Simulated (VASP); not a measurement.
# GaP in VASP: further runs, part 2 of 2

VASP 6.6.1. The steps go on from the part before.

### 3 Single point, PBE+D3(BJ)

INCAR reads:

```
PREC = Accurate
ENCUT = 400
EDIFF = 1E-6
ISMEAR = 0
SIGMA = 0.05
LREAL = False
LASPH = True
NELM = 120
ALGO = Normal
ISIF = 2
LWAVE = False
LCHARG = False
LDIPOL = True
IDIPOL = 3
DIPOL = 0.5 0.5 0.367
GGA = PE
IVDW = 12
NBANDS = 26
GGA_COMPAT = False
NELMDL = -8
```

KPOINTS reads:

```
regular mesh
0
Gamma
  9 9 1
```

POSCAR reads:

```
GaP
1.0
    3.8812078748      0.0000000000      0.0000000000
   -1.9406039374      3.3612246170      0.0000000000
    0.0000000000      0.0000000000     18.2936109799
Ga P
2 2
Direct
    0.3333333333      0.6666666667      0.2676784532
    0.6666666667      0.3333333333      0.4877993191
    0.6666666667      0.3333333333      0.2459875202
    0.3333333333      0.6666666667      0.4661083861
```

Potentials or basis: VASP PAW PBE potentials, release 64 (Ga_d, P).

Launch:

```console
$ cat potpaw_PBE.64/Ga_d/POTCAR potpaw_PBE.64/P/POTCAR > POTCAR
$ mpirun -np 1 vasp_std > vasp.out
```

OUTCAR:

```text
PREC = Accurate
   ENCUT = 400
   EDIFF = 1E-6
   ISMEAR = 0
   LREAL = False
   LASPH = True
   NELM = 120
   ISIF = 2
   GGA = PE
   IVDW = 12
   NELMDL = -8
 IVDW          = 12

 ion  position               nearest neighbor table
   1  0.333  0.667  0.268-   3 2.28   3 2.28   3 2.28
   2  0.667  0.333  0.488-   4 2.28   4 2.28   4 2.28
   3  0.667  0.333  0.246-   1 2.28   1 2.28   1 2.28
   4  0.333  0.667  0.466-   2 2.28   2 2.28   2 2.28

  LATTYP: Found a hexagonal cell.
 ALAT       =     3.8812078748
 C/A-ratio  =     4.7133808778

  Lattice vectors:

 A1 = (   3.8812078748,   0.0000000000,   0.0000000000)
 A2 = (  -1.9406039374,   3.3612246170,   0.0000000000)
 A3 = (   0.0000000000,   0.0000000000,  18.2936109799)

Analysis of symmetry for initial positions (statically):
=====================================================================
 Subroutine PRICEL returns:
 Original cell was already a primitive cell.

 Routine SETGRP: Setting up the symmetry group for a
 hexagonal supercell.

 Subroutine GETGRP returns: Found  6 space group operations
 (whereof  6 operations were pure point group operations)
 out of a pool of 24 trial point group operations.

The static configuration has the point symmetry C_3v.

Analysis of symmetry for dynamics (positions and initial velocities):
=====================================================================
 Subroutine PRICEL returns:
 Original cell was already a primitive cell.

 Routine SETGRP: Setting up the symmetry group for a
 hexagonal supercell.

 Subroutine GETGRP returns: Found  6 space group operations
 (whereof  6 operations were pure point group operations)
 out of a pool of 24 trial point group operations.

The dynamic configuration has the point symmetry C_3v.

 Subroutine INISYM returns: Found  6 space group operations
 (whereof  6 operations are pure point group operations),
 and found     1 'primitive' translations

----------------------------------------------------------------------------------------

                                     Primitive cell

  volume of cell :     238.6513
[... 107 lines left out ...]
   AEXX    =    0.0000 exact exchange contribution
   IVDW    =    12    specifies the selected vdW correction
   LEPSILON=     F    determine dielectric tensor
   LRPA    =     F    only Hartree local field effects (RPA)
 non-spin polarized calculation
 Gauss-broadening in eV      SIGMA  =   0.05
  energy-cutoff  :      400.00
  volume of cell :      238.65
 maximum number of plane-waves:      4367
 NGX is ok and might be reduce to    28
   NGX = 13   NGY = 13   NGZ = 59

 number of electron      35.9999987 magnetization

 dipolmoment           0.000000      0.000000     -0.136436 electrons x Angstroem

 Free energy of the ion-electron system (eV)
  ---------------------------------------------------
  ext. energy  EPLUGINS =         0.00000000
  ---------------------------------------------------
  free energy    TOTEN  =       -16.56850006 eV

  energy without entropy =      -16.56850006  energy(sigma->0) =      -16.56850006

 E-fermi :  -1.4082     XC(G=0):  -4.2482

 val. band max:       -1.6659225714   @ k =   0.3333   0.3333   0.0000
 cond. band min:      -0.8165163031   @ k =   0.0000   0.0000   0.0000
 fundamental gap:      0.8494062682
 Fermi energy:        -1.4082155750

 k-point     1 :       0.0000    0.0000    0.0000
  band No.  band energies     occupation
      1     -17.1627      2.00000
      2     -17.0287      2.00000
      3     -17.0287      2.00000
      4     -16.9683      2.00000
      5     -16.9683      2.00000
      6     -16.0886      2.00000
[... 337 lines left out ...]
     25       5.3942      0.00000
     26       5.5188      0.00000

------------------------ aborting loop because EDIFF is reached ----------------------------------------

 vacuum level on the upper side and lower side of the slab       (xc-potential included)        -0.930         0.794

 Edisp (eV)   -0.71148

 E8    (eV) :    -0.3104

  FORCE on cell =-STRESS in cart. coord.  units (eV):
  Direction    XX          YY          ZZ          XY          YZ          ZX
  --------------------------------------------------------------------------------------
  -------------------------------------------------------------------------------------
  Total      -0.15121    -0.15121    -0.76264     0.00000     0.00000    -0.00000
  in kB      -1.01517    -1.01517    -5.11995     0.00000     0.00000    -0.00000
  external pressure =       -2.38 kB  Pullay stress =        0.00 kB

 VOLUME and BASIS-vectors are now :
 -----------------------------------------------------------------------------
  energy-cutoff  :      400.00
  volume of cell :      238.65
      direct lattice vectors                 reciprocal lattice vectors
     3.881207875  0.000000000  0.000000000     0.257651750  0.148755307  0.000000000
    -1.940603937  3.361224617  0.000000000     0.000000000  0.297510614  0.000000000
     0.000000000  0.000000000 18.293610980     0.000000000  0.000000000  0.054663893

 POSITION                                       TOTAL-FORCE (eV/Angst)
 -----------------------------------------------------------------------------------
     -0.00000      2.24082      4.89681         0.000000     -0.000000      0.169523
      1.94060      1.12041      8.92361        -0.000000      0.000000     -0.082735
      1.94060      1.12041      4.50000        -0.000000     -0.000000      0.000248
     -0.00000      2.24082      8.52681        -0.000000     -0.000000     -0.087035
 -----------------------------------------------------------------------------------
    total drift:                               -0.000001     -0.000001     -0.000774

  FREE ENERGIE OF THE ION-ELECTRON SYSTEM (eV)
  ---------------------------------------------------
  free  energy   TOTEN  =       -17.2799841859 eV

  energy  without entropy=      -17.2799841859  energy(sigma->0) =      -17.27998419

 vacuum level on the upper side and lower side of the slab         2.294         4.183
```

OSZICAR:

```text
N       E                     dE             d eps       ncg     rms          rms(c)
DAV:   1     0.204013848317E+03    0.20401E+03   -0.14608E+04   672   0.115E+03
DAV:   2     0.683515182074E+01   -0.19718E+03   -0.18891E+03   726   0.274E+02
DAV:   3    -0.164533957309E+02   -0.23289E+02   -0.23135E+02   772   0.100E+02
[... 16 lines left out ...]
DAV:  20    -0.165684212348E+02   -0.88109E-04   -0.33867E-06   600   0.884E-03    0.271E-03
DAV:  21    -0.165684817972E+02   -0.60562E-04   -0.35372E-06   548   0.475E-03    0.980E-04
DAV:  22    -0.165684917952E+02   -0.99980E-05   -0.30776E-07   578   0.249E-03    0.839E-04
DAV:  23    -0.165684991268E+02   -0.73316E-05   -0.57049E-07   518   0.191E-03    0.236E-04
DAV:  24    -0.165685000561E+02   -0.92930E-06   -0.33745E-08   554   0.882E-04
   1 F= -.17279984E+02 E0= -.17279984E+02  d E =-.202227E-14
```

Run time: 98 s. Hardware: 1 thread of Intel Xeon 8259CL, shared host; peak memory 0.31 GiB.

Results:

```
Free energy                : -17.2800 eV
Largest force              : 0.170 eV/Å
Band gap on the k mesh     : 0.85 eV (least direct gap 1.17 eV)
Dispersion energy per atom : -0.178 eV
```

Forces in eV/Å, atoms in the order of the input:
```
Ga   0.000  0.000  0.170
Ga   0.000  0.000 -0.083
P    0.000  0.000  0.000
P    0.000  0.000 -0.087
```

Levels at points of the mesh, in eV from the valence-band top:
```
           k point  band 16  band 17  band 18  band 19  band 20  band 21
(0.00, 0.00, 0.00)    -1.40    -0.32    -0.32     0.85     1.84     2.89
```

### 4 Single point, PBE+D3(BJ)

INCAR reads:

```
SYSTEM = GaP
  ALGO = Normal
  DIPOL = 0.5 0.5 0.381
  EDIFF = 1E-6
  ENCUT = 400
  GGA = PE
  GGA_COMPAT = .FALSE.
  IDIPOL = 3
  ISIF = 2
  ISMEAR = 0
  IVDW = 12
  LASPH = .TRUE.
  LCHARG = .FALSE.
  LDIPOL = .TRUE.
  LREAL = .FALSE.
  LWAVE = .FALSE.
  NBANDS = 26
  NELM = 120
  NELMDL = -8
  PREC = Accurate
  SIGMA = 0.05
```

KPOINTS reads:

```
k-points
0
G
  9 9 1
  0 0 0
```

POSCAR reads:

```
GaP
1.0
    3.8812078748      0.0000000000      0.0000000000
   -1.9406039374      3.3612246170      0.0000000000
    0.0000000000      0.0000000000     18.2936109799
Ga P
2 2
Direct
    0.3333333333      0.6666666667      0.2676784532
    0.6666666667      0.3333333333      0.5167711826
    0.6666666667      0.3333333333      0.2459875202
    0.3333333333      0.6666666667      0.4950802496
```

Potentials or basis: VASP PAW PBE potentials, release 64 (Ga_d, P).

Launch:

```console
$ cat potpaw_PBE.64/Ga_d/POTCAR potpaw_PBE.64/P/POTCAR > POTCAR
$ mpirun -np 1 vasp_std > vasp.out
```

OUTCAR:

```text
SYSTEM = GaP
   EDIFF = 1E-6
   ENCUT = 400
   GGA = PE
   ISIF = 2
   ISMEAR = 0
   IVDW = 12
   LASPH = .TRUE.
   LREAL = .FALSE.
   NELM = 120
   NELMDL = -8
   PREC = Accurate
 IVDW          = 12

 ion  position               nearest neighbor table
   1  0.333  0.667  0.268-   3 2.28   3 2.28   3 2.28
   2  0.667  0.333  0.517-   4 2.28   4 2.28   4 2.28
   3  0.667  0.333  0.246-   1 2.28   1 2.28   1 2.28
   4  0.333  0.667  0.495-   2 2.28   2 2.28   2 2.28

  LATTYP: Found a hexagonal cell.
 ALAT       =     3.8812078748
 C/A-ratio  =     4.7133808778

  Lattice vectors:

 A1 = (   3.8812078748,   0.0000000000,   0.0000000000)
 A2 = (  -1.9406039374,   3.3612246170,   0.0000000000)
 A3 = (   0.0000000000,   0.0000000000,  18.2936109799)

Analysis of symmetry for initial positions (statically):
=====================================================================
 Subroutine PRICEL returns:
 Original cell was already a primitive cell.

 Routine SETGRP: Setting up the symmetry group for a
 hexagonal supercell.

 Subroutine GETGRP returns: Found  6 space group operations
[... 163 lines left out ...]
 fundamental gap:      0.8794142645
 Fermi energy:        -1.4213354453

 k-point     1 :       0.0000    0.0000    0.0000
  band No.  band energies     occupation
      1     -17.0882      2.00000
      2     -16.9543      2.00000
      3     -16.9542      2.00000
      4     -16.8938      2.00000
      5     -16.8938      2.00000
      6     -16.1467      2.00000
[... 337 lines left out ...]
     25       5.3572      0.00000
     26       5.4093      0.00000

------------------------ aborting loop because EDIFF is reached ----------------------------------------

 vacuum level on the upper side and lower side of the slab       (xc-potential included)        -0.866         0.822

 Edisp (eV)   -0.65304

 E8    (eV) :    -0.2828

  FORCE on cell =-STRESS in cart. coord.  units (eV):
  Direction    XX          YY          ZZ          XY          YZ          ZX
  --------------------------------------------------------------------------------------
  -------------------------------------------------------------------------------------
  Total      -0.22481    -0.22481    -0.68279    -0.00000    -0.00000    -0.00000
  in kB      -1.50928    -1.50928    -4.58387    -0.00000    -0.00000    -0.00000
  external pressure =       -2.53 kB  Pullay stress =        0.00 kB

 VOLUME and BASIS-vectors are now :
 -----------------------------------------------------------------------------
  energy-cutoff  :      400.00
  volume of cell :      238.65
      direct lattice vectors                 reciprocal lattice vectors
     3.881207875  0.000000000  0.000000000     0.257651750  0.148755307  0.000000000
    -1.940603937  3.361224617  0.000000000     0.000000000  0.297510614  0.000000000
     0.000000000  0.000000000 18.293610980     0.000000000  0.000000000  0.054663893

 POSITION                                       TOTAL-FORCE (eV/Angst)
 -----------------------------------------------------------------------------------
     -0.00000      2.24082      4.89681        -0.000000      0.000000      0.101823
      1.94060      1.12041      9.45361         0.000000     -0.000000     -0.058570
      1.94060      1.12041      4.50000        -0.000000     -0.000000      0.026382
     -0.00000      2.24082      9.05681        -0.000000     -0.000000     -0.069635
 -----------------------------------------------------------------------------------
    total drift:                               -0.000001     -0.000001     -0.000691

  FREE ENERGIE OF THE ION-ELECTRON SYSTEM (eV)
  ---------------------------------------------------
  free  energy   TOTEN  =       -17.2000719568 eV

  energy  without entropy=      -17.2000719568  energy(sigma->0) =      -17.20007196

 vacuum level on the upper side and lower side of the slab         2.299         4.065
```

stdout:

```text
POSCAR found type information on POSCAR GaP
 POSCAR found :  2 types and       4 ions
 scaLAPACK will be used
 LDA part: xc-table for (Slater+PW92), standard interpolation
 POSCAR, INCAR and KPOINTS ok, starting setup
 FFT: planning ... GRIDC
 FFT: planning ... GRID_SOFT
 FFT: planning ... GRID
 WAVECAR not read
 entering main loop
```

It took 1.7 min on 1 thread of Intel Xeon 8259CL, shared host; peak memory 0.31 GiB.

What came out:

```yaml
Free_energy: -17.2001 eV
Largest_force: 0.102 eV/Å
Band_gap_on_the_k_mesh: 0.88 eV (least direct gap 1.27 eV)
Dispersion_energy_per_atom: -0.163 eV
```

Forces on the atoms (eV/Å):
```
Ga   0.000  0.000  0.102
Ga   0.000  0.000 -0.059
P    0.000  0.000  0.026
P    0.000  0.000 -0.070
```

Levels at points of the mesh, in eV from the valence-band top:
| k point | band 16 | band 17 | band 18 | band 19 | band 20 | band 21 |
| --- | --- | --- | --- | --- | --- | --- |
| (0.00, 0.00, 0.00) | -1.33 | -0.39 | -0.39 | 0.88 | 1.79 | 2.89 |

### 5 Single point, PBE+D3(BJ)

INCAR reads:

```
SYSTEM = GaP
PREC = Accurate
ENCUT = 400
EDIFF = 1E-6
ISMEAR = 0
SIGMA = 0.05
LREAL = .FALSE.
LASPH = .TRUE.
NELM = 120
ALGO = Normal
ISIF = 2
LWAVE = .FALSE.
LCHARG = .TRUE.
LDIPOL = .TRUE.
IDIPOL = 3
DIPOL = 0.5 0.5 0.409
GGA = PE
IVDW = 12
LELF = .TRUE.
LVHAR = .TRUE.
LVACPOTAV = .TRUE.
NBANDS = 26
GGA_COMPAT = .FALSE.
NELMDL = -8
```

KPOINTS reads:

```
Automatic mesh
0
G
  9 9 1
  0 0 0
```

POSCAR reads:

```
GaP
1.0
    3.8812078748      0.0000000000      0.0000000000
   -1.9406039374      3.3612246170      0.0000000000
    0.0000000000      0.0000000000     18.2936109799
Ga P
2 2
Direct
    0.3333333333      0.6666666667      0.2676784532
    0.6666666667      0.3333333333      0.5714350760
    0.6666666667      0.3333333333      0.2459875202
    0.3333333333      0.6666666667      0.5497441430
```

Launch:

```console
$ cat potpaw_PBE.64/Ga_d/POTCAR potpaw_PBE.64/P/POTCAR > POTCAR
$ mpirun -np 1 vasp_std > vasp.out
```

Wall time 1.7 min (1 thread of Intel Xeon 8259CL, shared host); peak memory 0.31 GiB.

Results (log left out):

```
Free energy                : -17.1115 eV
Largest force              : 0.040 eV/Å
Band gap on the k mesh     : 0.95 eV (least direct gap 1.37 eV)
Dispersion energy per atom : -0.146 eV
```

Forces on the atoms (eV/Å):
```
Ga   0.000  0.000  0.040
Ga   0.000  0.000 -0.023
P    0.000  0.000  0.016
P    0.000  0.000 -0.033
```

Levels at points of the mesh, in eV from the valence-band top:
| k point | band 15 | band 16 | band 17 | band 18 | band 19 | band 20 | band 21 | band 22 |
| --- | --- | --- | --- | --- | --- | --- | --- | --- |
| (0.00, 0.00, 0.00) | -1.24 | -1.24 | -0.42 | -0.42 | 0.95 | 1.77 | 2.95 | 4.03 |

### 6 Summary

```csv
cell,gap on the mesh (eV),largest force (eV/Å)
"as given, atomic positions A",0.99,0.06
"as given, atomic positions B",0.85,0.17
"as given, atomic positions C",0.88,0.10
"as given, atomic positions D",0.95,0.04
```

Alike in all rows: task single point; level PBE+D3(BJ); potentials or basis VASP PAW PBE potentials, release 64 (Ga_d, P); no spin polarisation; k mesh 9 × 9 × 1; cutoff (eV) 400; smearing gaussian 0.05 eV.

Absolute energies hang on the potentials; compare differences alone.
